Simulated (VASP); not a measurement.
# IrPt2 (P4/mmm) in VASP: further runs

Runs on IrPt2. Level: PBE. Tasks: single point, relaxation of cell and atoms.

Everything below comes from runs of VASP 6.6.1. Logs are shortened: lines on timing, memory, paths and dates and some standing lists are left out, and cuts for length are marked.

### 1 The cell of the first run

It takes space group P4/mmm (No. 123, tetragonal). The conventional cell has a = 3.533 Å, b = 3.533 Å, c = 5.095 Å, α = 90.00°, β = 90.00°, γ = 90.00°. Ir (site symmetry 4/mmm) has 4 Pt at 2.50 Å within 3.3 Å. Within 3.6 Å of Pt (site symmetry 4/mmm) lie 6 Pt at 2.55 to 3.53 Å and 8 Ir at 3.57 Å. Pt (site symmetry 4/mmm) has 4 Ir at 2.50 Å and 2 Pt at 2.55 Å within 3.3 Å.

The cell was built from a structure type or drawn by symmetry, and may not be a known phase.

### 2 Single point, PBE

File INCAR:

```
PREC     = Accurate       # precision mode
ENCUT    = 500            # plane-wave cutoff, eV
EDIFF    = 1E-6           # SCF threshold, eV
ISMEAR   = 0              # smearing method
SIGMA    = 0.2            # smearing width, eV
LREAL    = F              # projectors in reciprocal space
LASPH    = T              # aspherical terms in the spheres
NELM     = 120            # most SCF steps
ALGO     = Normal         # electronic algorithm
ISIF     = 2              # what is computed and relaxed
LWAVE    = F              # write WAVECAR
LCHARG   = T              # write CHGCAR
GGA      = PE             # functional
LELF     = T              # ELF
LVHAR    = T            
NBANDS   = 22             # bands
GGA_COMPAT= F
```

File KPOINTS:

```
regular mesh
0
Gamma
  6 6 4
```

File POSCAR:

```
IrPt2
1.0
    3.5333121098      0.0000000000      0.0000000000
    0.0000000000      3.5333121098      0.0000000000
    0.0000000000      0.0000000000      5.0945038489
Ir Pt
1 2
Direct
    0.5000000000      0.5000000000      0.0000000000
    0.0000000000      0.0000000000      0.5000000000
    0.0000000000      0.0000000000      0.0000000000
```

Potentials or basis: VASP PAW PBE potentials, release 64 (Ir, Pt).

Launch:

```console
$ cat potpaw_PBE.64/Ir/POTCAR potpaw_PBE.64/Pt/POTCAR > POTCAR
$ mpirun -np 1 vasp_std > vasp.out
```

OUTCAR:

```text
PREC = Accurate
   ENCUT = 500
   EDIFF = 1E-6
   ISMEAR = 0
   LREAL = F
   LASPH = T
   NELM = 120
   ISIF = 2
   GGA = PE

 ion  position               nearest neighbor table
   1  0.500  0.500  0.000-   3 2.50   3 2.50   3 2.50   3 2.50
   2  0.000  0.000  0.500-   3 2.55   3 2.55
   3  0.000  0.000  0.000-   1 2.50   1 2.50   1 2.50   1 2.50   2 2.55   2 2.55

  LATTYP: Found a simple tetragonal cell.
 ALAT       =     3.5333121098
 C/A-ratio  =     1.4418493727

  Lattice vectors:

 A1 = (   3.5333121098,   0.0000000000,   0.0000000000)
 A2 = (   0.0000000000,   3.5333121098,   0.0000000000)
 A3 = (   0.0000000000,   0.0000000000,   5.0945038489)

Analysis of symmetry for initial positions (statically):
=====================================================================
 Subroutine PRICEL returns:
 Original cell was already a primitive cell.

 Routine SETGRP: Setting up the symmetry group for a
 simple tetragonal supercell.

 Subroutine GETGRP returns: Found 16 space group operations
 (whereof 16 operations were pure point group operations)
 out of a pool of 16 trial point group operations.

The static configuration has the point symmetry D_4h.

Analysis of symmetry for dynamics (positions and initial velocities):
=====================================================================
 Subroutine PRICEL returns:
 Original cell was already a primitive cell.

 Routine SETGRP: Setting up the symmetry group for a
 simple tetragonal supercell.

 Subroutine GETGRP returns: Found 16 space group operations
 (whereof 16 operations were pure point group operations)
 out of a pool of 16 trial point group operations.

The dynamic configuration has the point symmetry D_4h.

 Subroutine INISYM returns: Found 16 space group operations
 (whereof 16 operations are pure point group operations),
 and found     1 'primitive' translations

----------------------------------------------------------------------------------------

                                     Primitive cell

  volume of cell :      63.6013

  direct lattice vectors                    reciprocal lattice vectors
     3.533312110  0.000000000  0.000000000     0.283020568  0.000000000  0.000000000
     0.000000000  3.533312110  0.000000000     0.000000000  0.283020568  0.000000000
     0.000000000  0.000000000  5.094503849     0.000000000  0.000000000  0.196289968

  length of vectors
     3.533312110  3.533312110  5.094503849     0.283020568  0.283020568  0.196289968

  position of ions in fractional coordinates (direct lattice)
     0.500000000  0.500000000  0.000000000
     0.000000000  0.000000000  0.500000000
     0.000000000  0.000000000  0.000000000

  ion indices of the primitive-cell ions
   primitive index   ion index
                 1           1
                 2           2
                 3           3

----------------------------------------------------------------------------------------

 KPOINTS: regular mesh

Automatic generation of k-mesh.
 Grid dimensions read from file:
 generate k-points for:    6    6    4

 Generating k-lattice:

  Cartesian coordinates                     Fractional coordinates (reciprocal lattice)
     0.047170095  0.000000000  0.000000000     0.166666667  0.000000000  0.000000000
     0.000000000  0.047170095  0.000000000     0.000000000  0.166666667  0.000000000
     0.000000000  0.000000000  0.049072492     0.000000000  0.000000000  0.250000000

  Length of vectors
     0.047170095  0.047170095  0.049072492

  Shift w.r.t. Gamma in fractional coordinates (k-lattice)
     0.000000000  0.000000000  0.000000000

 Subroutine IBZKPT returns following result:
 ===========================================

 Found     30 irreducible k-points:

 Following reciprocal coordinates:
            Coordinates               Weight
  0.000000  0.000000  0.000000      1.000000
  0.166667  0.000000  0.000000      4.000000
  0.333333  0.000000  0.000000      4.000000
  0.500000  0.000000  0.000000      2.000000
  0.166667  0.166667  0.000000      4.000000
  0.333333  0.166667  0.000000      8.000000
[... 16 lines left out ...]
  0.333333  0.000000  0.500000      4.000000
  0.500000  0.000000  0.500000      2.000000
 [... further k-points ...]
   k-points           NKPTS =     30   k-points in BZ     NKDIM =     30   number of bands    NBANDS=     22
   number of dos      NEDOS =    301   number of ions     NIONS =      3
   total plane-waves  NPLWV =  31360
   dimension x,y,z NGX =    28 NGY =   28 NGZ =   40
   dimension x,y,z NGXF=    56 NGYF=   56 NGZF=   80
   ions per type =               1   2
   NGX,Y,Z   is equivalent  to a cutoff of  13.17, 13.17, 13.05 a.u.
   NGXF,Y,Z  is equivalent  to a cutoff of  26.35, 26.35, 26.11 a.u.
 SYSTEM =  unknown system
   PREC   = accura    normal or accurate (medium, high low for compatibility)
   ISTART =      0    job   : 0-new  1-cont  2-samecut
   ICHARG =      2    charge: 1-file 2-atom 10-const
   ISPIN  =      1    spin polarized calculation?
   LNONCOLLINEAR =      F non collinear calculations
   LSORBIT =      F    spin-orbit coupling
   LASPH  =      T    aspherical Exc in radial PAW
   ENCUT  =  500.0 eV  36.75 Ry    6.06 a.u.   6.44  6.44  9.29*2*pi/ulx,y,z
   NELM   =    120;   NELMIN=  2; NELMDL= -5     # of ELM steps
   EDIFF  = 0.1E-05   stopping-criterion for ELM
   LREAL  =      F    real-space projection
   EDIFFG = 0.1E-04   stopping-criterion for IOM
   NSW    =      0    number of steps for IOM
   IBRION =     -1    ionic relax: 0-MD 1-quasi-New 2-CG
   NFREE  =      0    steps in history (QN), initial steepest desc. (CG)
   ISIF   =      2    stress and relaxation
   ISYM   =      2    0-nonsym 1-usesym 2-fastsym
   POTIM  = 0.5000    time-step for ionic-motion
   TEBEG  =    0.0;   TEEND  =   0.0 temperature during run
   PSTRESS=    0.0 pullay stress
   NELECT =      29.0000    total number of electrons
   NUPDOWN=      -1.0000    fix difference up-down
   EMIN   =  10.00;   EMAX   =-10.00  energy-range for DOS
   EFERMI =   0.00;   METHOD = LEGACY
   ISMEAR =     0;   SIGMA  =   0.20  broadening in eV -4-tet -1-fermi 0-gaus
   EFERMI_NEDOS =   21; number of points for ismear=-14 and -15
   IALGO  =     38    algorithm
   IMIX   =      4    mixing-type and parameters
     AMIX     =   0.40;   BMIX     =  1.00
     AMIX_MAG =   1.60;   BMIX_MAG =  1.00
  volume/ion in A,a.u.               =      21.20       143.07
  Fermi-wavevector in a.u.,A,eV,Ry     =   1.260043  2.381137 21.602100  1.587710
  Thomas-Fermi vector in A             =   2.393573
   LORBIT       =      0    0 simple, 1 ext, 2 COOP (PROOUT), +10 PAW based schemes
   GGA     = PE    functional components
   LHFCALC =     F    Hartree Fock is set to
   AEXX    =    0.0000 exact exchange contribution
   IVDW    =     0    specifies the selected vdW correction
   LEPSILON=     F    determine dielectric tensor
   LRPA    =     F    only Hartree local field effects (RPA)
 non-spin polarized calculation
 Gauss-broadening in eV      SIGMA  =   0.20
  energy-cutoff  :      500.00
  volume of cell :       63.60
 maximum number of plane-waves:      1635
 NGX is ok and might be reduce to    28
   NGX = 13   NGY = 13   NGZ = 19

 number of electron      29.0000003 magnetization

 Free energy of the ion-electron system (eV)
  ---------------------------------------------------
  ext. energy  EPLUGINS =         0.00000000
  ---------------------------------------------------
  free energy    TOTEN  =       -16.52435436 eV

  energy without entropy =      -16.38161416  energy(sigma->0) =      -16.45298426

 E-fermi :   5.6514     XC(G=0): -11.2653

 val. band max:        5.6470830691   @ k =   0.3333   0.3333   0.5000
 cond. band min:       5.6587694393   @ k =   0.5000   0.5000   0.2500
 fundamental gap:      0.0116863702
 Fermi energy:         5.6513800220

 k-point     1 :       0.0000    0.0000    0.0000
  band No.  band energies     occupation
      1      -2.5104      2.00000
      2      -0.8256      2.00000
      3      -0.6499      2.00000
      4      -0.4355      2.00000
      5       1.2732      2.00000
      6       1.2732      2.00000
[... 14 lines left out ...]
     21      16.9826      0.00000
     22      17.8580      0.00000

 k-point     2 :       0.1667    0.0000    0.0000
  band No.  band energies     occupation
      1      -2.0311      2.00000
      2      -0.4495      2.00000
      3      -0.3075      2.00000
      4      -0.2864      2.00000
      5       1.1926      2.00000
      6       1.4057      2.00000
[... 14 lines left out ...]
     21      16.5690      0.00000
     22      16.9941      0.00000

 k-point     3 :       0.3333    0.0000    0.0000
  band No.  band energies     occupation
      1      -0.9138      2.00000
      2       0.1594      2.00000
      3       0.5508      2.00000
      4       0.7649      2.00000
      5       1.0339      2.00000
      6       1.7217      2.00000
[... 14 lines left out ...]
     21      15.0636      0.00000
     22      15.4936      0.00000

 k-point     4 :       0.5000    0.0000    0.0000
  band No.  band energies     occupation
      1      -0.4777      2.00000
      2       0.9557      2.00000
      3       0.9822      2.00000
      4       1.5152      2.00000
      5       1.9209      2.00000
      6       2.0072      2.00000
[... 14 lines left out ...]
     21      13.4713      0.00000
     22      16.7837      0.00000

 k-point     5 :       0.1667    0.1667    0.0000
  band No.  band energies     occupation
      1      -1.7163      2.00000
      2      -0.3604      2.00000
      3      -0.0711      2.00000
      4       0.3444      2.00000
      5       0.9923      2.00000
      6       1.5032      2.00000
[... 14 lines left out ...]
     21      16.7719      0.00000
     22      16.8401      0.00000

 k-point     6 :       0.3333    0.1667    0.0000
  band No.  band energies     occupation
      1      -0.8698      2.00000
      2      -0.1337      2.00000
      3       0.7989      2.00000
      4       0.9037      2.00000
      5       1.3656      2.00000
      6       1.6505      2.00000
[... 14 lines left out ...]
     21      13.9401      0.00000
     22      14.8775      0.00000

 k-point     7 :       0.5000    0.1667    0.0000
  band No.  band energies     occupation
      1      -0.4003      2.00000
      2       0.7433      2.00000
      3       0.7994      2.00000
      4       0.8745      2.00000
      5       1.2161      2.00000
      6       2.4356      2.00000
[... 324 lines left out ...]
      6       3.3373      2.00000
[... 14 lines left out ...]
     21      11.9877      0.00000
     22      12.2055      0.00000

 k-point    21 :       0.0000    0.0000    0.5000
  band No.  band energies     occupation
      1      -2.1181      2.00000
      2      -0.7925      2.00000
      3      -0.6423      2.00000
      4       1.6607      2.00000
      5       1.6741      2.00000
      6       1.8366      2.00000
[... 14 lines left out ...]
     21      16.8014      0.00000
     22      16.8014      0.00000

 k-point    22 :       0.1667    0.0000    0.5000
  band No.  band energies     occupation
      1      -1.5995      2.00000
      2      -0.4182      2.00000
      3      -0.2793      2.00000
      4       1.7344      2.00000
      5       1.7512      2.00000
      6       1.8241      2.00000
[... 14 lines left out ...]
     21      15.6086      0.00000
     22      17.2567      0.00000

 k-point    23 :       0.3333    0.0000    0.5000
  band No.  band energies     occupation
      1      -0.1906      2.00000
      2       0.5485      2.00000
      3       0.7702      2.00000
      4       1.7005      2.00000
      5       1.8520      2.00000
      6       1.9855      2.00000
[... 14 lines left out ...]
     21      18.0059      0.00000
     22      18.0808      0.00000

 k-point    24 :       0.5000    0.0000    0.5000
  band No.  band energies     occupation
      1       1.0539      2.00000
      2       1.2198      2.00000
      3       1.6986      2.00000
      4       1.8102      2.00000
      5       2.0442      2.00000
      6       2.1677      2.00000
[... 14 lines left out ...]
     21      18.1124      0.00000
     22      19.0679      0.00000

 [... further k-points ...]
[... 5 lines left out ...]
  --------------------------------------------------------------------------------------
  -------------------------------------------------------------------------------------
  Total        0.1214330      0.1214330     -0.0537314      0.0000000      0.0000000      0.0000000
  in kB        3.0590126      3.0590126     -1.3535463      0.0000000      0.0000000      0.0000000
  external PRESSURE =       1.5881597 kB  Pullay stress =       0.0000000 kB

 VOLUME and BASIS-vectors are now :
 -----------------------------------------------------------------------------
  energy-cutoff  :      500.00
  volume of cell :       63.60
      direct lattice vectors                 reciprocal lattice vectors
     3.533312110  0.000000000  0.000000000     0.283020568  0.000000000  0.000000000
     0.000000000  3.533312110  0.000000000     0.000000000  0.283020568  0.000000000
     0.000000000  0.000000000  5.094503849     0.000000000  0.000000000  0.196289968

 POSITION                                       TOTAL-FORCE (eV/Angst)
 -----------------------------------------------------------------------------------
      1.76666      1.76666      0.00000         0.000000      0.000000      0.000000
      0.00000      0.00000      2.54725         0.000000      0.000000      0.000000
      0.00000      0.00000      0.00000         0.000000      0.000000      0.000000
 -----------------------------------------------------------------------------------
    total drift:                               -0.000000      0.000000     -0.000000

  FREE ENERGIE OF THE ION-ELECTRON SYSTEM (eV)
  ---------------------------------------------------
  free  energy   TOTEN  =       -16.5243543566 eV

  energy  without entropy=      -16.3816141589  energy(sigma->0) =      -16.45298426
```

Wall time 44 s (1 thread of Intel Xeon Platinum 8375C at 2.90GHz (Ice Lake), shared host); peak memory 0.2 GiB.

Results:

```yaml
Free_energy: -16.5244 eV
Pressure: 0.2 GPa
Band_gap_on_the_k_mesh: zero (an odd number of electrons rules out a gap without spin polarisation)
```

Stress tensor (GPa, compression positive):
```
 0.31  0.00  0.00
 0.00  0.31  0.00
 0.00  0.00 -0.14
```

Caveat: spin-orbit coupling is left out, which moves the levels of the heavy elements.

(Part 1 of 2 ends here.)
